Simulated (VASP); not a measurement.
# GaSb in VASP: notebook

The runs below take GaSb through single point, with PBE+D3(BJ).

Program: VASP 6.6.1. These are calculated values, not measurements. Logs are shortened: lines on timing, memory, paths and dates and some standing lists are left out, and cuts for length are marked.

## Step 1: The cell of the first run

The cell holds a slab with vacuum, 4 atoms: a = 4.349 Å, b = 4.349 Å, c = 18.910 Å, α = 90.00°, β = 90.00°, γ = 120.00°.

## Step 2: Single point, PBE+D3(BJ) (layers slid over each other)

The input, INCAR:

```
SYSTEM = GaSb
PREC = Accurate
ENCUT = 400
EDIFF = 1E-6
ISMEAR = 0
SIGMA = 0.05
LREAL = .FALSE.
LASPH = .TRUE.
NELM = 120
ALGO = Normal
ISIF = 2
LWAVE = .FALSE.
LCHARG = .FALSE.
LDIPOL = .TRUE.
IDIPOL = 3
DIPOL = 0.5 0.5 0.368
GGA = PE
IVDW = 12
NBANDS = 26
GGA_COMPAT = .FALSE.
NELMDL = -8
```

The input, KPOINTS:

```
regular mesh
0
G
  6 6 1
  0 0 0
```

The input, POSCAR:

```
GaSb
1.0
    4.3491655207      0.0000000000      0.0000000000
   -2.1745827604      3.7664878262      0.0000000000
    0.0000000000      0.0000000000     18.9102906451
Ga Sb
2 2
Direct
    0.3333333333      0.6666666667      0.2752546442
    1.2222222222     -0.2222222222      0.4976280281
    0.6666666667      0.3333333333      0.2379656709
    0.8888888889      0.1111111111      0.4603390549
```

Potentials or basis: VASP PAW PBE potentials, release 64 (Ga_d, Sb).

Launch:

```console
> cat potpaw_PBE.64/Ga_d/POTCAR potpaw_PBE.64/Sb/POTCAR > POTCAR
> mpirun -np 1 vasp_std > vasp.out
```

OUTCAR:

```text
SYSTEM = GaSb
   PREC = Accurate
   ENCUT = 400
   EDIFF = 1E-6
   ISMEAR = 0
   LREAL = .FALSE.
   LASPH = .TRUE.
   NELM = 120
   ISIF = 2
   GGA = PE
   IVDW = 12
   NELMDL = -8
 IVDW          = 12

 ion  position               nearest neighbor table
   1  0.333  0.667  0.275-   3 2.61   3 2.61   3 2.61
   2  0.222  0.778  0.498-   4 2.61   4 2.61   4 2.61
   3  0.667  0.333  0.238-   1 2.61   1 2.61   1 2.61
   4  0.889  0.111  0.460-   2 2.61   2 2.61   2 2.61

  LATTYP: Found a hexagonal cell.
 ALAT       =     4.3491655207
 C/A-ratio  =     4.3480273526

  Lattice vectors:

 A1 = (   4.3491655207,   0.0000000000,   0.0000000000)
 A2 = (  -2.1745827604,   3.7664878262,   0.0000000000)
 A3 = (   0.0000000000,   0.0000000000,  18.9102906451)

Analysis of symmetry for initial positions (statically):
=====================================================================
 Subroutine PRICEL returns:
 Original cell was already a primitive cell.

 Routine SETGRP: Setting up the symmetry group for a
 hexagonal supercell.

 Subroutine GETGRP returns: Found  2 space group operations
 (whereof  2 operations were pure point group operations)
 out of a pool of 24 trial point group operations.

The static configuration has the point symmetry C_1h.

Analysis of symmetry for dynamics (positions and initial velocities):
=====================================================================
 Subroutine PRICEL returns:
 Original cell was already a primitive cell.

 Routine SETGRP: Setting up the symmetry group for a
 hexagonal supercell.

 Subroutine GETGRP returns: Found  2 space group operations
 (whereof  2 operations were pure point group operations)
 out of a pool of 24 trial point group operations.

The dynamic configuration has the point symmetry C_1h.

 Subroutine INISYM returns: Found  2 space group operations
 (whereof  2 operations are pure point group operations),
 and found     1 'primitive' translations

----------------------------------------------------------------------------------------

                                     Primitive cell

  volume of cell :     309.7710

  direct lattice vectors                    reciprocal lattice vectors
     4.349165521  0.000000000  0.000000000     0.229929166  0.132749666  0.000000000
    -2.174582760  3.766487826  0.000000000     0.000000000  0.265499332  0.000000000
     0.000000000  0.000000000 18.910290645     0.000000000  0.000000000  0.052881260

  length of vectors
     4.349165521  4.349165521 18.910290645     0.265499332  0.265499332  0.052881260

  position of ions in fractional coordinates (direct lattice)
     0.333333333  0.666666667  0.275254644
     0.222222222  0.777777778  0.497628028
     0.666666667  0.333333333  0.237965671
     0.888888889  0.111111111  0.460339055

  ion indices of the primitive-cell ions
   primitive index   ion index
                 1           1
                 2           2
                 3           3
                 4           4

----------------------------------------------------------------------------------------

 KPOINTS: regular mesh

Automatic generation of k-mesh.
 Grid dimensions read from file:
 generate k-points for:    6    6    1

 Generating k-lattice:

  Cartesian coordinates                     Fractional coordinates (reciprocal lattice)
     0.038321528  0.022124944  0.000000000     0.166666667 -0.000000000  0.000000000
     0.000000000  0.044249889  0.000000000     0.000000000  0.166666667  0.000000000
     0.000000000  0.000000000  0.052881260     0.000000000  0.000000000  1.000000000

  Length of vectors
     0.044249889  0.044249889  0.052881260

  Shift w.r.t. Gamma in fractional coordinates (k-lattice)
     0.000000000  0.000000000  0.000000000

 Subroutine IBZKPT returns following result:
 ===========================================

 Found     13 irreducible k-points:

 Following reciprocal coordinates:
            Coordinates               Weight
  0.000000  0.000000  0.000000      1.000000
  0.166667 -0.000000  0.000000      4.000000
 -0.166667  0.166667  0.000000      2.000000
  0.333333 -0.000000  0.000000      4.000000
 -0.333333  0.333333  0.000000      2.000000
  0.500000 -0.000000  0.000000      2.000000
  0.500000  0.500000  0.000000      1.000000
  0.166667  0.166667  0.000000      2.000000
 -0.166667  0.333333  0.000000      4.000000
  0.333333  0.166667  0.000000      4.000000
 -0.166667  0.500000  0.000000      4.000000
  0.500000  0.333333  0.000000      4.000000
  0.333333  0.333333  0.000000      2.000000
   k-points           NKPTS =     13   k-points in BZ     NKDIM =     13   number of bands    NBANDS=     26
   number of dos      NEDOS =    301   number of ions     NIONS =      4
   total plane-waves  NPLWV =  98784
   dimension x,y,z NGX =    28 NGY =   28 NGZ =  126
   dimension x,y,z NGXF=    56 NGYF=   56 NGZF=  252
   ions per type =               2   2
   NGX,Y,Z   is equivalent  to a cutoff of  10.70, 10.70, 11.08 a.u.
   NGXF,Y,Z  is equivalent  to a cutoff of  21.41, 21.41, 22.15 a.u.
 SYSTEM =  GaSb
   PREC   = accura    normal or accurate (medium, high low for compatibility)
   ISTART =      0    job   : 0-new  1-cont  2-samecut
   ICHARG =      2    charge: 1-file 2-atom 10-const
   ISPIN  =      1    spin polarized calculation?
   LNONCOLLINEAR =      F non collinear calculations
   LSORBIT =      F    spin-orbit coupling
   LASPH  =      T    aspherical Exc in radial PAW
   ENCUT  =  400.0 eV  29.40 Ry    5.42 a.u.   7.09  7.09 30.84*2*pi/ulx,y,z
   NELM   =    120;   NELMIN=  2; NELMDL= -8     # of ELM steps
   EDIFF  = 0.1E-05   stopping-criterion for ELM
   LREAL  =      F    real-space projection
   EDIFFG = 0.1E-04   stopping-criterion for IOM
   NSW    =      0    number of steps for IOM
   IBRION =     -1    ionic relax: 0-MD 1-quasi-New 2-CG
   NFREE  =      0    steps in history (QN), initial steepest desc. (CG)
   ISIF   =      2    stress and relaxation
   ISYM   =      2    0-nonsym 1-usesym 2-fastsym
   POTIM  = 0.5000    time-step for ionic-motion
   TEBEG  =    0.0;   TEEND  =   0.0 temperature during run
   PSTRESS=    0.0 pullay stress
   NELECT =      36.0000    total number of electrons
   NUPDOWN=      -1.0000    fix difference up-down
   EMIN   =  10.00;   EMAX   =-10.00  energy-range for DOS
   EFERMI =   0.00;   METHOD = LEGACY
   ISMEAR =     0;   SIGMA  =   0.05  broadening in eV -4-tet -1-fermi 0-gaus
   EFERMI_NEDOS =   21; number of points for ismear=-14 and -15
   IALGO  =     38    algorithm
   IMIX   =      4    mixing-type and parameters
     AMIX     =   0.40;   BMIX     =  1.00
     AMIX_MAG =   1.60;   BMIX_MAG =  1.00
  volume/ion in A,a.u.               =      77.44       522.61
  Fermi-wavevector in a.u.,A,eV,Ry     =   0.798906  1.509713  8.683919  0.638250
  Thomas-Fermi vector in A             =   1.905907
   LORBIT       =      0    0 simple, 1 ext, 2 COOP (PROOUT), +10 PAW based schemes
   GGA     = PE    functional components
   LHFCALC =     F    Hartree Fock is set to
   AEXX    =    0.0000 exact exchange contribution
   IVDW    =    12    specifies the selected vdW correction
   LEPSILON=     F    determine dielectric tensor
   LRPA    =     F    only Hartree local field effects (RPA)
 non-spin polarized calculation
 Gauss-broadening in eV      SIGMA  =   0.05
  energy-cutoff  :      400.00
  volume of cell :      309.77
 maximum number of plane-waves:      5661
   NGX = 15   NGY = 15   NGZ = 61

 number of electron      36.0000002 magnetization

 dipolmoment           0.000000      0.000000     -0.081356 electrons x Angstroem

 Free energy of the ion-electron system (eV)
  ---------------------------------------------------
  ext. energy  EPLUGINS =         0.00000000
  ---------------------------------------------------
  free energy    TOTEN  =       -13.21194629 eV

  energy without entropy =      -13.21194629  energy(sigma->0) =      -13.21194629

 E-fermi :  -1.0572     XC(G=0):  -4.1970

 val. band max:       -1.2729499684   @ k =   0.3333   0.3333   0.0000
 cond. band min:      -0.8336774450   @ k =   0.3333   0.3333   0.0000
 fundamental gap:      0.4392725234
 Fermi energy:        -1.0572196103

 k-point     1 :       0.0000    0.0000    0.0000
  band No.  band energies     occupation
      1     -16.3040      2.00000
      2     -16.2506      2.00000
      3     -16.2504      2.00000
      4     -16.1904      2.00000
      5     -16.1894      2.00000
      6     -15.9062      2.00000
[... 18 lines left out ...]
     25       2.8647      0.00000
     26       2.9049      0.00000

 k-point     2 :       0.1667   -0.0000    0.0000
  band No.  band energies     occupation
      1     -16.2996      2.00000
      2     -16.2546      2.00000
      3     -16.2505      2.00000
      4     -16.1926      2.00000
      5     -16.1855      2.00000
      6     -15.9018      2.00000
[... 18 lines left out ...]
     25       3.3423      0.00000
     26       3.3897      0.00000

 k-point     3 :      -0.1667    0.1667    0.0000
  band No.  band energies     occupation
      1     -16.2998      2.00000
      2     -16.2544      2.00000
      3     -16.2507      2.00000
      4     -16.1918      2.00000
      5     -16.1862      2.00000
      6     -15.9020      2.00000
[... 253 lines left out ...]
 k-point    12 :       0.5000    0.3333    0.0000
  band No.  band energies     occupation
      1     -16.2847      2.00000
      2     -16.2673      2.00000
      3     -16.2522      2.00000
      4     -16.1982      2.00000
      5     -16.1742      2.00000
      6     -15.8868      2.00000
[... 18 lines left out ...]
     25       4.3145      0.00000
     26       5.0266      0.00000

 k-point    13 :       0.3333    0.3333    0.0000
  band No.  band energies     occupation
      1     -16.2766      2.00000
      2     -16.2736      2.00000
      3     -16.2533      2.00000
      4     -16.1990      2.00000
      5     -16.1732      2.00000
      6     -15.8791      2.00000
[... 18 lines left out ...]
     25       4.7304      0.00000
     26       5.0269      0.00000

------------------------ aborting loop because EDIFF is reached ----------------------------------------

 vacuum level on the upper side and lower side of the slab       (xc-potential included)        -0.443         0.406

 Edisp (eV)   -0.80473

 E8    (eV) :    -0.3895

  FORCE on cell =-STRESS in cart. coord.  units (eV):
  Direction    XX          YY          ZZ          XY          YZ          ZX
  --------------------------------------------------------------------------------------
  -------------------------------------------------------------------------------------
  Total      -0.12947    -0.17174    -0.64895    -0.03661    -0.08936     0.15477
  in kB      -0.66965    -0.88826    -3.35645    -0.18933    -0.46217     0.80051
  external pressure =       -1.64 kB  Pullay stress =        0.00 kB

 VOLUME and BASIS-vectors are now :
 -----------------------------------------------------------------------------
  energy-cutoff  :      400.00
  volume of cell :      309.77
      direct lattice vectors                 reciprocal lattice vectors
     4.349165521  0.000000000  0.000000000     0.229929166  0.132749666  0.000000000
    -2.174582760  3.766487826  0.000000000     0.000000000  0.265499332  0.000000000
     0.000000000  0.000000000 18.910290645     0.000000000  0.000000000  0.052881260

 POSITION                                       TOTAL-FORCE (eV/Angst)
 -----------------------------------------------------------------------------------
     -0.00000      2.51099      5.20515         0.037301     -0.021536      0.195775
     -0.72486      2.92949      9.41029        -0.037384      0.021584      0.046912
      2.17458      1.25550      4.50000        -0.074425      0.042969     -0.031175
      3.62430      0.41850      8.70515         0.074509     -0.043018     -0.211512
 -----------------------------------------------------------------------------------
    total drift:                                0.000343     -0.000200      0.000598

  FREE ENERGIE OF THE ION-ELECTRON SYSTEM (eV)
  ---------------------------------------------------
  free  energy   TOTEN  =       -14.0166744572 eV

  energy  without entropy=      -14.0166744572  energy(sigma->0) =      -14.01667446

 vacuum level on the upper side and lower side of the slab         2.922         3.819
```

Wall time 85 s (1 thread of Intel Xeon 8481C, shared host); peak memory 0.32 GiB.

Results:

```yaml
Free_energy: -14.0167 eV
Largest_force: 0.228 eV/Å
Band_gap_on_the_k_mesh: 0.44 eV
Dispersion_energy_per_atom: -0.201 eV
```

Forces on the atoms (eV/Å):
```
Ga   0.037 -0.022  0.196
Ga  -0.037  0.022  0.047
Sb  -0.074  0.043 -0.031
Sb   0.075 -0.043 -0.212
```

Levels at points of the mesh, in eV from the valence-band top:
```
           k point  band 15  band 16  band 17  band 18  band 19  band 20  band 21  band 22
(0.00, 0.00, 0.00)    -0.51    -0.48    -0.06    -0.05     0.46     0.86     2.47     3.70
(0.50, 0.00, 0.00)    -1.83    -1.43    -1.18    -0.73     0.90     1.21     1.86     2.36
(0.50, 0.50, 0.00)    -1.85    -1.38    -1.34    -0.51     0.65     1.25     1.92     2.53
```

Caveat: the cell differs from its parent crystal (layers slid over each other); semilocal functionals underestimate gaps, and a narrow one can read as zero; spin-orbit coupling is left out, which moves the levels of the heavy elements.

(Part 1 of 3 ends here.)
